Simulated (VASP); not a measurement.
# BaZrO3 (Pm-3m) in VASP: further runs, part 2 of 2

VASP 6.6.1. Earlier steps stand in the parts before.

### Step 3. Single point, PBE (strain -3.0%)

Contents of INCAR:

```
PREC = Accurate
ENCUT = 520
EDIFF = 1E-6
ISMEAR = -1
SIGMA = 0.02
LREAL = False
LASPH = True
NELM = 80
ALGO = Normal
ISIF = 2
LWAVE = False
LCHARG = False
GGA = PE
NBANDS = 28
```

Contents of KPOINTS:

```
regular mesh
0
Gamma
  6 6 6
```

Contents of POSCAR:

```
BaZrO3
1.0
    4.0791942668      0.0000000000      0.0000000000
    0.0000000000      4.0791942668      0.0000000000
    0.0000000000      0.0000000000      4.0791942668
Ba Zr O
1 1 3
Direct
    0.0000000000      0.0000000000      0.0000000000
    0.5000000000      0.5000000000      0.5000000000
    0.5000000000      0.5000000000      0.0000000000
    0.5000000000      0.0000000000      0.5000000000
    0.0000000000      0.5000000000      0.5000000000
```

Potentials or basis: VASP PAW PBE potentials, release 64 (Ba_sv, Zr_sv, O).

Run with:

```sh
$ cat potpaw_PBE.64/Ba_sv/POTCAR potpaw_PBE.64/Zr_sv/POTCAR potpaw_PBE.64/O/POTCAR > POTCAR
$ mpirun -np 1 vasp_std > vasp.out
```

OUTCAR:

```text
PREC = Accurate
   ENCUT = 520
   EDIFF = 1E-6
   ISMEAR = -1
   LREAL = False
   LASPH = True
   NELM = 80
   ISIF = 2
   GGA = PE

 ion  position               nearest neighbor table
   1  0.000  0.000  0.000-   3 2.88   4 2.88   5 2.88   4 2.88   5 2.88   3 2.88   5 2.88   5 2.88
                             3 2.88   4 2.88   4 2.88   3 2.88   2 3.53   2 3.53   2 3.53   2 3.53
   2  0.500  0.500  0.500-   3 2.04   4 2.04   5 2.04   3 2.04   4 2.04   5 2.04   1 3.53   1 3.53
                             1 3.53   1 3.53   1 3.53   1 3.53   1 3.53   1 3.53
   3  0.500  0.500  0.000-   2 2.04   2 2.04   1 2.88   1 2.88   1 2.88   1 2.88
   4  0.500  0.000  0.500-   2 2.04   2 2.04   1 2.88   1 2.88   1 2.88   1 2.88
   5  0.000  0.500  0.500-   2 2.04   2 2.04   1 2.88   1 2.88   1 2.88   1 2.88

  LATTYP: Found a simple cubic cell.
 ALAT       =     4.0791942668

  Lattice vectors:

 A1 = (   4.0791942668,   0.0000000000,   0.0000000000)
 A2 = (   0.0000000000,   4.0791942668,   0.0000000000)
 A3 = (   0.0000000000,   0.0000000000,   4.0791942668)

Analysis of symmetry for initial positions (statically):
=====================================================================
 Subroutine PRICEL returns:
 Original cell was already a primitive cell.

 Routine SETGRP: Setting up the symmetry group for a
 simple cubic supercell.

 Subroutine GETGRP returns: Found 48 space group operations
 (whereof 48 operations were pure point group operations)
 out of a pool of 48 trial point group operations.

The static configuration has the point symmetry O_h .

Analysis of symmetry for dynamics (positions and initial velocities):
=====================================================================
 Subroutine PRICEL returns:
 Original cell was already a primitive cell.

 Routine SETGRP: Setting up the symmetry group for a
 simple cubic supercell.

[... 122 lines left out ...]
   IALGO  =     38    algorithm
   IMIX   =      4    mixing-type and parameters
     AMIX     =   0.40;   BMIX     =  1.00
     AMIX_MAG =   1.60;   BMIX_MAG =  1.00
  volume/ion in A,a.u.               =      13.58        91.61
  Fermi-wavevector in a.u.,A,eV,Ry     =   1.372526  2.593697 25.631014  1.883826
  Thomas-Fermi vector in A             =   2.498125
   LORBIT       =      0    0 simple, 1 ext, 2 COOP (PROOUT), +10 PAW based schemes
   GGA     = PE    functional components
   LHFCALC =     F    Hartree Fock is set to
   AEXX    =    0.0000 exact exchange contribution
   IVDW    =     0    specifies the selected vdW correction
   LEPSILON=     F    determine dielectric tensor
   LRPA    =     F    only Hartree local field effects (RPA)
 non-spin polarized calculation
  energy-cutoff  :      520.00
  volume of cell :       67.88
 maximum number of plane-waves:      1856
   NGX = 15   NGY = 15   NGZ = 15

 number of electron      39.9999978 magnetization

 Free energy of the ion-electron system (eV)
  ---------------------------------------------------
  ext. energy  EPLUGINS =         0.00000000
  ---------------------------------------------------
  free energy    TOTEN  =       -41.21877187 eV

  energy without entropy =      -41.21877187  energy(sigma->0) =      -41.21877187

 E-fermi :   4.9112     XC(G=0): -11.1884

 val. band max:        4.3931983681   @ k =   0.5000   0.5000   0.5000
 cond. band min:       7.7490056645   @ k =   0.0000   0.0000   0.0000
 fundamental gap:      3.3558072965
 Fermi energy:         4.9112216287

 k-point     1 :       0.0000    0.0000    0.0000
  band No.  band energies     occupation
      1     -42.1184      2.00000
      2     -20.6895      2.00000
      3     -20.4036      2.00000
      4     -20.4036      2.00000
      5     -20.4036      2.00000
      6     -12.1045      2.00000
[... 609 lines left out ...]
     27      14.0860      0.00000
     28      14.0860      0.00000

------------------------ aborting loop because EDIFF is reached ----------------------------------------

  FORCE on cell =-STRESS in cart. coord.  units (eV):
  Direction    XX          YY          ZZ          XY          YZ          ZX
  --------------------------------------------------------------------------------------
  -------------------------------------------------------------------------------------
  Total        9.2036036      9.2036036      9.2036036     -0.0000000      0.0000000      0.0000000
  in kB      217.2427642    217.2427642    217.2427642     -0.0000000      0.0000000      0.0000000
  external PRESSURE =     217.2427642 kB  Pullay stress =       0.0000000 kB

 VOLUME and BASIS-vectors are now :
 -----------------------------------------------------------------------------
  energy-cutoff  :      520.00
  volume of cell :       67.88
      direct lattice vectors                 reciprocal lattice vectors
     4.079194267  0.000000000  0.000000000     0.245146452  0.000000000  0.000000000
     0.000000000  4.079194267  0.000000000     0.000000000  0.245146452  0.000000000
     0.000000000  0.000000000  4.079194267     0.000000000  0.000000000  0.245146452

 POSITION                                       TOTAL-FORCE (eV/Angst)
 -----------------------------------------------------------------------------------
      0.00000      0.00000      0.00000         0.000000      0.000000      0.000000
      2.03960      2.03960      2.03960         0.000000      0.000000      0.000000
      2.03960      2.03960      0.00000         0.000000      0.000000      0.000000
      2.03960      0.00000      2.03960         0.000000      0.000000      0.000000
      0.00000      2.03960      2.03960         0.000000      0.000000      0.000000
 -----------------------------------------------------------------------------------
    total drift:                                0.000000      0.000000     -0.000000

  FREE ENERGIE OF THE ION-ELECTRON SYSTEM (eV)
  ---------------------------------------------------
  free  energy   TOTEN  =       -41.2187718666 eV

  energy  without entropy=      -41.2187718666  energy(sigma->0) =      -41.21877187
```

OSZICAR:

```text
N       E                     dE             d eps       ncg     rms          rms(c)
DAV:   1     0.312348300502E+03    0.31235E+03   -0.22371E+04  1120   0.142E+03
DAV:   2    -0.282697824619E+02   -0.34062E+03   -0.33019E+03  1384   0.359E+02
DAV:   3    -0.481329633125E+02   -0.19863E+02   -0.19790E+02  1812   0.805E+01
DAV:   4    -0.486077009915E+02   -0.47474E+00   -0.47421E+00  1496   0.983E+00
DAV:   5    -0.486168955325E+02   -0.91945E-02   -0.91921E-02  1576   0.110E+00    0.342E+01
DAV:   6    -0.412217394189E+02    0.73952E+01   -0.35334E+01  1316   0.396E+01    0.154E+01
DAV:   7    -0.412216084878E+02    0.13093E-03   -0.24483E+00  1580   0.868E+00    0.923E+00
DAV:   8    -0.412235365038E+02   -0.19280E-02   -0.26311E-01  1288   0.384E+00    0.695E-01
DAV:   9    -0.412177869945E+02    0.57495E-02   -0.60476E-02  1376   0.134E+00    0.460E-01
DAV:  10    -0.412189562511E+02   -0.11693E-02   -0.12701E-02  1432   0.942E-01    0.203E-01
DAV:  11    -0.412187330821E+02    0.22317E-03   -0.12724E-03  1352   0.292E-01    0.385E-02
DAV:  12    -0.412187704138E+02   -0.37332E-04   -0.12542E-04  1320   0.800E-02    0.331E-02
DAV:  13    -0.412187719091E+02   -0.14952E-05   -0.14108E-05  1592   0.192E-02    0.567E-03
DAV:  14    -0.412187718666E+02    0.42499E-07   -0.24303E-07   732   0.329E-03
   1 F= -.41218772E+02 E0= -.41218772E+02  d E =-.150085E-12
```

stdout:

```text
POSCAR found type information on POSCAR BaZrO
 POSCAR found :  3 types and       5 ions
 scaLAPACK will be used
 LDA part: xc-table for (Slater+PW92), standard interpolation
 POSCAR, INCAR and KPOINTS ok, starting setup
 FFT: planning ... GRIDC
 FFT: planning ... GRID_SOFT
 FFT: planning ... GRID
 WAVECAR not read
 entering main loop
```

Run time: 18 s. Hardware: 1 thread of AMD EPYC 9R45 (Zen 5), shared host; peak memory 0.16 GiB.

Results:

| Property | Result |
| --- | --- |
| Free energy | -41.2188 eV |
| Pressure | 21.7 GPa |
| Band gap on the k mesh | 3.36 eV (least direct gap 3.46 eV) |

Caveat: the cell differs from its parent crystal (strain -3.0%); the cell stands under pressure; spin-orbit coupling is left out, which moves the levels of the heavy elements. A k mesh can miss the band edges.

### Step 4. Single point, PBE (strain -2.0%)

Contents of INCAR:

```
SYSTEM = BaZrO3
  ALGO = Normal
  EDIFF = 1E-6
  ENCUT = 520
  GGA = PE
  ISIF = 2
  ISMEAR = -1
  LASPH = .True.
  LCHARG = .True.
  LELF = .True.
  LREAL = .False.
  LVHAR = .True.
  LWAVE = .False.
  NBANDS = 28
  NELM = 80
  PREC = Accurate
  SIGMA = 0.02
```

Contents of KPOINTS:

```
k-points
0
Gamma
  6 6 6
  0 0 0
```

POSCAR: that of step 3 with these lines changed.

```diff
@@ -2,5 +2,5 @@
 1.0
-    4.0791942668      0.0000000000      0.0000000000
-    0.0000000000      4.0791942668      0.0000000000
-    0.0000000000      0.0000000000      4.0791942668
+    4.1212478159      0.0000000000      0.0000000000
+    0.0000000000      4.1212478159      0.0000000000
+    0.0000000000      0.0000000000      4.1212478159
 Ba Zr O
```

Run with:

```sh
$ cat potpaw_PBE.64/Ba_sv/POTCAR potpaw_PBE.64/Zr_sv/POTCAR potpaw_PBE.64/O/POTCAR > POTCAR
$ mpirun -np 1 vasp_std > vasp.out
```

It took 20 s on 1 thread of AMD EPYC 9R45 (Zen 5), shared host; peak memory 0.17 GiB.

Results (log left out):

```yaml
Free_energy: -41.4615 eV
Pressure: 14.8 GPa
Band_gap_on_the_k_mesh: 3.30 eV (least direct gap 3.45 eV)
```

Levels at points of the mesh, in eV from the valence-band top:
| k point | band 16 | band 17 | band 18 | band 19 | band 20 | band 21 | band 22 | band 23 | band 24 | band 25 |
| --- | --- | --- | --- | --- | --- | --- | --- | --- | --- | --- |
| (0.00, 0.00, 0.00) | -1.06 | -1.06 | -0.16 | -0.16 | -0.16 | 3.30 | 3.30 | 3.30 | 4.71 | 4.71 |
| (0.50, 0.00, 0.00) | -1.82 | -1.80 | -1.80 | -0.37 | -0.37 | 3.79 | 6.05 | 6.05 | 6.62 | 6.94 |
| (0.50, 0.50, 0.00) | -2.57 | -0.92 | -0.92 | -0.65 | -0.08 | 6.01 | 6.01 | 6.75 | 6.81 | 8.08 |
| (0.50, 0.50, 0.50) | -2.56 | -2.56 | 0.00 | 0.00 | 0.00 | 6.18 | 6.18 | 6.18 | 7.45 | 7.45 |

Caveat: the cell differs from its parent crystal (strain -2.0%); the cell stands under pressure; spin-orbit coupling is left out, which moves the levels of the heavy elements. A k mesh can miss the band edges.

### Step 5. Single point, PBE (strain -1.0%)

Contents of INCAR:

```
SYSTEM = BaZrO3
ALGO = Normal ; EDIFF = 1E-6
ENCUT = 520 ; GGA = PE
ISIF = 2 ; ISMEAR = -1
LASPH = .TRUE. ; LCHARG = .FALSE.
LREAL = .FALSE. ; LWAVE = .FALSE.
NBANDS = 28 ; NELM = 60
PREC = Accurate ; SIGMA = 0.02
```

Contents of KPOINTS:

```
k-points
0
G
  6 6 6
  0 0 0
```

POSCAR: that of step 4 with these lines changed.

```diff
@@ -2,5 +2,5 @@
 1.0
-    4.1212478159      0.0000000000      0.0000000000
-    0.0000000000      4.1212478159      0.0000000000
-    0.0000000000      0.0000000000      4.1212478159
+    4.1633013651      0.0000000000      0.0000000000
+    0.0000000000      4.1633013651      0.0000000000
+    0.0000000000      0.0000000000      4.1633013651
 Ba Zr O
```

Run with:

```sh
$ cat potpaw_PBE.64/Ba_sv/POTCAR potpaw_PBE.64/Zr_sv/POTCAR potpaw_PBE.64/O/POTCAR > POTCAR
$ mpirun -np 1 vasp_std > vasp.out
```

It took 17 s on 1 thread of AMD EPYC 9R45 (Zen 5), shared host; peak memory 0.17 GiB.

It converged, with:

| Property | Result |
| --- | --- |
| Free energy | -41.6217 eV |
| Pressure | 8.7 GPa |
| Band gap on the k mesh | 3.23 eV (least direct gap 3.43 eV) |

Levels at points of the mesh, in eV from the valence-band top:
| k point | band 17 | band 18 | band 19 | band 20 | band 21 | band 22 | band 23 | band 24 |
| --- | --- | --- | --- | --- | --- | --- | --- | --- |
| (0.00, 0.00, 0.00) | -1.01 | -0.20 | -0.20 | -0.20 | 3.23 | 3.23 | 3.23 | 4.68 |
| (0.50, 0.00, 0.00) | -1.76 | -1.73 | -0.42 | -0.42 | 3.70 | 5.84 | 5.84 | 6.51 |
| (0.50, 0.50, 0.00) | -0.93 | -0.93 | -0.74 | -0.08 | 5.81 | 5.81 | 6.57 | 6.62 |
| (0.50, 0.50, 0.50) | -2.55 | 0.00 | 0.00 | 0.00 | 6.06 | 6.06 | 6.06 | 7.18 |

Caveat: the cell differs from its parent crystal (strain -1.0%); the cell stands under pressure; spin-orbit coupling is left out, which moves the levels of the heavy elements.

### Step 6. The runs side by side

```tsv
cell	gap on the mesh (eV)	pressure (GPa)
a = 4.037 Å, 5 atoms	3.41	29.7
a = 4.079 Å, 5 atoms	3.36	21.7
a = 4.121 Å, 5 atoms	3.30	14.8
a = 4.163 Å, 5 atoms	3.23	8.7
```

Alike in all rows: task single point; level PBE; potentials or basis VASP PAW PBE potentials, release 64 (Ba_sv, Zr_sv, O); no spin polarisation; k mesh 6 × 6 × 6; cutoff (eV) 520; smearing fermi-dirac 0.02 eV.

Caveats: the cell stands under pressure; spin-orbit coupling is left out, which moves the levels of the heavy elements.

Total energies depend on the potentials used, so only differences within one code and one set of settings carry meaning.
